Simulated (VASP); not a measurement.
# ZnS (P6_3mc) in VASP: notebook

Runs on ZnS. Level: PBE. Tasks: single point.

Program: VASP 6.6.1. These are calculated values, not measurements. Logs are shortened: lines on timing, memory, paths and dates and some standing lists are left out, and cuts for length are marked.

## (1) The cell of the first run

Symmetry: P6_3mc, No. 186, hexagonal system. The conventional cell has a = 3.701 Å, b = 3.701 Å, c = 12.872 Å, α = 90.00°, β = 90.00°, γ = 120.00°. Zn (site symmetry 3m) has 4 S at 2.28 to 2.41 Å within 3.0 Å. Zn (site symmetry 3m) has 4 S at 2.28 to 2.41 Å within 3.0 Å. Within 3.0 Å of S (site symmetry 3m) lie 4 Zn at 2.28 to 2.41 Å. S (site symmetry 3m) has 4 Zn at 2.28 to 2.41 Å within 3.0 Å.

## (2) Single point, PBE (19.09 Å³/atom)

Contents of INCAR:

```
PREC     = Accurate       # precision mode
ENCUT    = 520            # plane-wave cutoff, eV
EDIFF    = 1E-7           # SCF threshold, eV
ISMEAR   = 0              # smearing method
SIGMA    = 0.05           # smearing width, eV
LREAL    = F              # projectors in reciprocal space
LASPH    = T              # aspherical terms in the spheres
NELM     = 60             # most SCF steps
ALGO     = Normal         # electronic algorithm
ISIF     = 2              # what is computed and relaxed
LWAVE    = F              # write WAVECAR
LCHARG   = T              # write CHGCAR
GGA      = PE             # functional
LELF     = T              # ELF
LVHAR    = T            
NBANDS   = 46             # bands
```

Contents of KPOINTS:

```
Automatic mesh
0
Gamma
  9 9 4
```

Contents of POSCAR:

```
ZnS
1.0
    3.7013647574      0.0000000000      0.0000000000
   -1.8506823787      3.2054759086      0.0000000000
    0.0000000000      0.0000000000     12.8718660802
Zn S
4 4
Direct
    0.0000000000      0.0000000000      0.0000492057
    0.0000000000      0.0000000000      0.5000492057
    0.3333333333      0.6666666667      0.2500242903
    0.6666666667      0.3333333333      0.7500242903
    0.0000000000      0.0000000000      0.1872905901
    0.0000000000      0.0000000000      0.6872905901
    0.3333333333      0.6666666667      0.4376359138
    0.6666666667      0.3333333333      0.9376359138
```

Potentials or basis: VASP PAW PBE potentials, release 64 (Zn, S).

The run is started by

```sh
$ cat potpaw_PBE.64/Zn/POTCAR potpaw_PBE.64/S/POTCAR > POTCAR
$ mpirun -np 1 vasp_std > vasp.out
```

OUTCAR:

```text
PREC = Accurate
   ENCUT = 520
   EDIFF = 1E-7
   ISMEAR = 0
   LREAL = F
   LASPH = T
   NELM = 60
   ISIF = 2
   GGA = PE

 ion  position               nearest neighbor table
   1  0.000  0.000  0.000-   8 2.28   8 2.28   8 2.28   5 2.41
   2  0.000  0.000  0.500-   7 2.28   7 2.28   7 2.28   6 2.41
   3  0.333  0.667  0.250-   5 2.28   5 2.28   5 2.28   7 2.41
   4  0.667  0.333  0.750-   6 2.28   6 2.28   6 2.28   8 2.41
   5  0.000  0.000  0.187-   3 2.28   3 2.28   3 2.28   1 2.41
   6  0.000  0.000  0.687-   4 2.28   4 2.28   4 2.28   2 2.41
   7  0.333  0.667  0.438-   2 2.28   2 2.28   2 2.28   3 2.41
   8  0.667  0.333  0.938-   1 2.28   1 2.28   1 2.28   4 2.41

  LATTYP: Found a hexagonal cell.
 ALAT       =     3.7013647574
 C/A-ratio  =     3.4776000000

  Lattice vectors:

 A1 = (   3.7013647574,   0.0000000000,   0.0000000000)
 A2 = (  -1.8506823787,   3.2054759086,   0.0000000000)
 A3 = (   0.0000000000,   0.0000000000,  12.8718660802)

Analysis of symmetry for initial positions (statically):
=====================================================================
 Subroutine PRICEL returns:
 Original cell was already a primitive cell.

 Routine SETGRP: Setting up the symmetry group for a
 hexagonal supercell.

 Subroutine GETGRP returns: Found 12 space group operations
 (whereof  6 operations were pure point group operations)
 out of a pool of 24 trial point group operations.

The static configuration has the point symmetry C_3v.
 The point group associated with its full space group is C_6v.

Analysis of symmetry for dynamics (positions and initial velocities):
=====================================================================
 Subroutine PRICEL returns:
 Original cell was already a primitive cell.

 Routine SETGRP: Setting up the symmetry group for a
 hexagonal supercell.

 Subroutine GETGRP returns: Found 12 space group operations
 (whereof  6 operations were pure point group operations)
 out of a pool of 24 trial point group operations.

The dynamic configuration has the point symmetry C_3v.
 The point group associated with its full space group is C_6v.

 Subroutine INISYM returns: Found 12 space group operations
 (whereof  6 operations are pure point group operations),
 and found     1 'primitive' translations

----------------------------------------------------------------------------------------

                                     Primitive cell

  volume of cell :     152.7200

  direct lattice vectors                    reciprocal lattice vectors
     3.701364757  0.000000000  0.000000000     0.270170617  0.155983078  0.000000000
    -1.850682379  3.205475909  0.000000000     0.000000000  0.311966157  0.000000000
     0.000000000  0.000000000 12.871866080     0.000000000  0.000000000  0.077688813

  length of vectors
     3.701364757  3.701364757 12.871866080     0.311966157  0.311966157  0.077688813

  position of ions in fractional coordinates (direct lattice)
     0.000000000  0.000000000  0.000049206
     0.000000000  0.000000000  0.500049206
     0.333333333  0.666666667  0.250024290
     0.666666667  0.333333333  0.750024290
     0.000000000  0.000000000  0.187290590
     0.000000000  0.000000000  0.687290590
     0.333333333  0.666666667  0.437635914
     0.666666667  0.333333333  0.937635914

  ion indices of the primitive-cell ions
   primitive index   ion index
                 1           1
                 2           2
                 3           3
                 4           4
                 5           5
                 6           6
                 7           7
                 8           8

----------------------------------------------------------------------------------------

 KPOINTS: Automatic mesh

Automatic generation of k-mesh.
 Grid dimensions read from file:
 generate k-points for:    9    9    4

 Generating k-lattice:

  Cartesian coordinates                     Fractional coordinates (reciprocal lattice)
     0.030018957  0.017331453  0.000000000     0.111111111  0.000000000  0.000000000
     0.000000000  0.034662906  0.000000000     0.000000000  0.111111111  0.000000000
     0.000000000  0.000000000  0.019422203     0.000000000  0.000000000  0.250000000

  Length of vectors
     0.034662906  0.034662906  0.019422203

  Shift w.r.t. Gamma in fractional coordinates (k-lattice)
     0.000000000  0.000000000  0.000000000

 Subroutine IBZKPT returns following result:
 ===========================================

 Found     36 irreducible k-points:

 Following reciprocal coordinates:
            Coordinates               Weight
  0.000000  0.000000  0.000000      1.000000
  0.111111  0.000000  0.000000      6.000000
  0.222222  0.000000  0.000000      6.000000
  0.333333  0.000000  0.000000      6.000000
  0.444444  0.000000  0.000000      6.000000
  0.111111  0.111111  0.000000      6.000000
[... 16 lines left out ...]
  0.333333  0.222222  0.250000     24.000000
  0.333333  0.333333  0.250000      4.000000
 [... further k-points ...]
   k-points           NKPTS =     36   k-points in BZ     NKDIM =     36   number of bands    NBANDS=     46
   number of dos      NEDOS =    301   number of ions     NIONS =      8
   total plane-waves  NPLWV =  75264
   dimension x,y,z NGX =    28 NGY =   28 NGZ =   96
   dimension x,y,z NGXF=    56 NGYF=   56 NGZF=  192
   ions per type =               4   4
   NGX,Y,Z   is equivalent  to a cutoff of  12.58, 12.58, 12.40 a.u.
   NGXF,Y,Z  is equivalent  to a cutoff of  25.15, 25.15, 24.80 a.u.
 SYSTEM =  unknown system
   PREC   = accura    normal or accurate (medium, high low for compatibility)
   ISTART =      0    job   : 0-new  1-cont  2-samecut
   ICHARG =      2    charge: 1-file 2-atom 10-const
   ISPIN  =      1    spin polarized calculation?
   LNONCOLLINEAR =      F non collinear calculations
   LSORBIT =      F    spin-orbit coupling
   LASPH  =      T    aspherical Exc in radial PAW
   ENCUT  =  520.0 eV  38.22 Ry    6.18 a.u.   6.88  6.88 23.93*2*pi/ulx,y,z
   NELM   =     60;   NELMIN=  2; NELMDL= -5     # of ELM steps
   EDIFF  = 0.1E-06   stopping-criterion for ELM
   LREAL  =      F    real-space projection
   EDIFFG = 0.1E-05   stopping-criterion for IOM
   NSW    =      0    number of steps for IOM
   IBRION =     -1    ionic relax: 0-MD 1-quasi-New 2-CG
   NFREE  =      0    steps in history (QN), initial steepest desc. (CG)
   ISIF   =      2    stress and relaxation
   ISYM   =      2    0-nonsym 1-usesym 2-fastsym
   POTIM  = 0.5000    time-step for ionic-motion
   TEBEG  =    0.0;   TEEND  =   0.0 temperature during run
   PSTRESS=    0.0 pullay stress
   NELECT =      72.0000    total number of electrons
   NUPDOWN=      -1.0000    fix difference up-down
   EMIN   =  10.00;   EMAX   =-10.00  energy-range for DOS
   EFERMI =   0.00;   METHOD = LEGACY
   ISMEAR =     0;   SIGMA  =   0.05  broadening in eV -4-tet -1-fermi 0-gaus
   EFERMI_NEDOS =   21; number of points for ismear=-14 and -15
   IALGO  =     38    algorithm
   IMIX   =      4    mixing-type and parameters
     AMIX     =   0.40;   BMIX     =  1.00
     AMIX_MAG =   1.60;   BMIX_MAG =  1.00
  volume/ion in A,a.u.               =      19.09       128.83
  Fermi-wavevector in a.u.,A,eV,Ry     =   1.274149  2.407793 22.088470  1.623457
  Thomas-Fermi vector in A             =   2.406933
   LORBIT       =      0    0 simple, 1 ext, 2 COOP (PROOUT), +10 PAW based schemes
   GGA     = PE    functional components
   LHFCALC =     F    Hartree Fock is set to
   AEXX    =    0.0000 exact exchange contribution
   IVDW    =     0    specifies the selected vdW correction
   LEPSILON=     F    determine dielectric tensor
   LRPA    =     F    only Hartree local field effects (RPA)
 non-spin polarized calculation
 Gauss-broadening in eV      SIGMA  =   0.05
  energy-cutoff  :      520.00
  volume of cell :      152.72
 maximum number of plane-waves:      4143
 NGX is ok and might be reduce to    28

 number of electron      72.0000027 magnetization

 Free energy of the ion-electron system (eV)
  ---------------------------------------------------
  ext. energy  EPLUGINS =         0.00000000
  ---------------------------------------------------
  free energy    TOTEN  =       -27.10281320 eV

  energy without entropy =      -27.10281320  energy(sigma->0) =      -27.10281320

 E-fermi :   2.7553     XC(G=0):  -9.7828

 val. band max:        2.5173185319   @ k =   0.0000   0.0000   0.0000
 cond. band min:       4.6364200371   @ k =   0.0000   0.0000   0.0000
 fundamental gap:      2.1191015052
 Fermi energy:         2.7552987702

 k-point     1 :       0.0000    0.0000    0.0000
  band No.  band energies     occupation
      1     -10.9690      2.00000
      2     -10.5835      2.00000
      3     -10.5809      2.00000
      4     -10.1227      2.00000
      5      -4.0732      2.00000
      6      -4.0731      2.00000
[... 38 lines left out ...]
     45       9.0743      0.00000
     46       9.3460      0.00000

 k-point     2 :       0.1111    0.0000    0.0000
  band No.  band energies     occupation
      1     -10.8752      2.00000
      2     -10.5024      2.00000
      3     -10.4998      2.00000
      4     -10.0609      2.00000
      5      -4.0837      2.00000
      6      -4.0592      2.00000
[... 38 lines left out ...]
     45       9.2949      0.00000
     46       9.3820      0.00000

 k-point     3 :       0.2222    0.0000    0.0000
  band No.  band energies     occupation
      1     -10.6169      2.00000
      2     -10.2849      2.00000
      3     -10.2821      2.00000
      4      -9.9033      2.00000
      5      -4.1079      2.00000
      6      -4.0790      2.00000
[... 38 lines left out ...]
     45       9.6745      0.00000
     46       9.6803      0.00000

 k-point     4 :       0.3333    0.0000    0.0000
  band No.  band energies     occupation
      1     -10.2701      2.00000
      2     -10.0125      2.00000
      3     -10.0095      2.00000
      4      -9.7314      2.00000
      5      -4.1143      2.00000
      6      -4.0698      2.00000
[... 920 lines left out ...]
     45       9.6844      0.00000
     46       9.7666      0.00000

 k-point    23 :       0.3333    0.2222    0.2500
  band No.  band energies     occupation
      1      -9.8369      2.00000
      2      -9.7764      2.00000
      3      -9.6937      2.00000
      4      -9.6377      2.00000
      5      -4.0076      2.00000
      6      -3.9909      2.00000
[... 38 lines left out ...]
     45       9.6272      0.00000
     46       9.9739      0.00000

 k-point    24 :       0.3333    0.3333    0.2500
  band No.  band energies     occupation
      1      -9.6918      2.00000
      2      -9.6841      2.00000
      3      -9.6823      2.00000
      4      -9.6823      2.00000
      5      -3.9949      2.00000
      6      -3.9949      2.00000
[... 38 lines left out ...]
     45      10.2651      0.00000
     46      10.3159      0.00000

 [... further k-points ...]

------------------------ aborting loop because EDIFF is reached ----------------------------------------

  FORCE on cell =-STRESS in cart. coord.  units (eV):
  Direction    XX          YY          ZZ          XY          YZ          ZX
  --------------------------------------------------------------------------------------
  -------------------------------------------------------------------------------------
  Total        7.5476943      7.5476943     -0.8980878      0.0000000     -0.0000000      0.0000000
  in kB       79.1824565     79.1824565     -9.4217913      0.0000000     -0.0000000      0.0000000
  external PRESSURE =      49.6477072 kB  Pullay stress =       0.0000000 kB

 VOLUME and BASIS-vectors are now :
 -----------------------------------------------------------------------------
  energy-cutoff  :      520.00
  volume of cell :      152.72
      direct lattice vectors                 reciprocal lattice vectors
     3.701364757  0.000000000  0.000000000     0.270170617  0.155983078  0.000000000
    -1.850682379  3.205475909  0.000000000     0.000000000  0.311966157  0.000000000
     0.000000000  0.000000000 12.871866080     0.000000000  0.000000000  0.077688813

 POSITION                                       TOTAL-FORCE (eV/Angst)
 -----------------------------------------------------------------------------------
      0.00000      0.00000      0.00063        -0.000000      0.000000      0.407767
      0.00000      0.00000      6.43657         0.000000      0.000000      0.407767
     -0.00000      2.13698      3.21828        -0.000000     -0.000000      0.394333
      1.85068      1.06849      9.65421         0.000000      0.000000      0.394333
      0.00000      0.00000      2.41078        -0.000000      0.000000     -0.395898
      0.00000      0.00000      8.84671         0.000000      0.000000     -0.395898
     -0.00000      2.13698      5.63319        -0.000000      0.000000     -0.406203
      1.85068      1.06849     12.06912         0.000000     -0.000000     -0.406203
 -----------------------------------------------------------------------------------
    total drift:                               -0.000001     -0.000002     -0.000513

  FREE ENERGIE OF THE ION-ELECTRON SYSTEM (eV)
  ---------------------------------------------------
  free  energy   TOTEN  =       -27.1028131962 eV

  energy  without entropy=      -27.1028131962  energy(sigma->0) =      -27.10281320
```

Run time: 11 min. Hardware: 1 thread of Intel Xeon 8259CL, shared host; peak memory 0.37 GiB.

What came out:

```yaml
Free_energy: -27.1028 eV
Pressure: 5.0 GPa
Largest_force: 0.408 eV/Å
Band_gap_on_the_k_mesh: 2.12 eV
```

Forces on the atoms (eV/Å):
```
Zn   0.000  0.000  0.408
Zn   0.000  0.000  0.408
Zn   0.000  0.000  0.394
Zn   0.000  0.000  0.394
S    0.000  0.000 -0.396
S    0.000  0.000 -0.396
S    0.000  0.000 -0.406
S    0.000  0.000 -0.406
```

Levels at points of the mesh, in eV from the valence-band top:
| k point | band 33 | band 34 | band 35 | band 36 | band 37 | band 38 | band 39 | band 40 |
| --- | --- | --- | --- | --- | --- | --- | --- | --- |
| (0.00, 0.00, 0.00) | -0.40 | -0.31 | 0.00 | 0.00 | 2.12 | 3.60 | 3.70 | 3.88 |
| (0.00, 0.00, 0.50) | -0.12 | -0.12 | -0.12 | -0.12 | 3.09 | 3.09 | 3.69 | 3.69 |

Caveat: the stress differs along the axes, from -1 to 8 GPa.

(Part 1 of 2 ends here.)
